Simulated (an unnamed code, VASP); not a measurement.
# Ta4H3 in VASP and in the unnamed code

```
Ta H
1.0
     4.18111    0.00000    0.00000
     0.00000    4.18111    0.00000
     0.00000    0.00000    4.18111
Ta H
4 3
Direct
  0.50000 0.50000 0.50000
  0.50000 0.00000 0.00000
  0.00000 0.50000 0.00000
  0.00000 0.00000 0.50000
  0.50000 0.50000 0.00000
  0.00000 0.50000 0.50000
  0.50000 0.00000 0.50000
```

Change from the starting cell: species swapped into the W3N4 type (Pm-3m, No. 221).

Alike in both runs: task relaxation of cell and atoms; functional PBE; k mesh 4 × 4 × 4; occupations gaussian, width 0.2 eV; no spin polarisation.

|  | VASP | unnamed code |
| --- | --- | --- |
| version | VASP 6.6.1 | unnamed code |
| potentials or method | VASP PAW PBE potentials, release 64 (Ta_pv, H) | scalar-relativistic, plane waves, PAW |
| plane-wave cutoff (eV) | 500 | 420 |
| valence electrons in the cell | 47 | 55 |

The unnamed code gave:

- gap on the k mesh at the Fermi level, each at its own relaxed structure (eV): none
- relaxed volume (Å³/atom): 11.33
- relaxed length of the cell vector where the two differ most in proportion (Å): 4.297

Q: Which values does VASP return?

A: gap on the k mesh at the Fermi level, each at its own relaxed structure (eV): none; relaxed volume (Å³/atom): 11.36; relaxed length of the cell vector where the two differ most in proportion (Å): 4.300.

A gap of «none» marks a metal or a gap that the smearing closes. VASP's potentials hold 47 valence electrons a cell and the unnamed code's 55, so a difference there can come from the potentials and not from the codes.

The k mesh is coarse, so the values compare programs but aren't converged. Spin-orbit coupling is off throughout.

How long it took:

|  | VASP | unnamed code |
| --- | --- | --- |
| wall time | not given | 7.1 s |
| run on | 1 core | 1 thread |
| processor | Intel Xeon 8259CL | Intel Xeon Platinum 8488C (Sapphire Rapids) |
| launch command | `mpirun -np 1 vasp_std > vasp.out` | `dft run input.yaml --threads 1 --pin off --max-ram 2560MiB --backend cpu --events-out ev --progress --plain --runs-dir out` |

Each time is that of a single run on a host shared with other jobs, which can slow it. The unnamed code's time covers its whole relaxation, of 5 steps. The unnamed code was a development build.
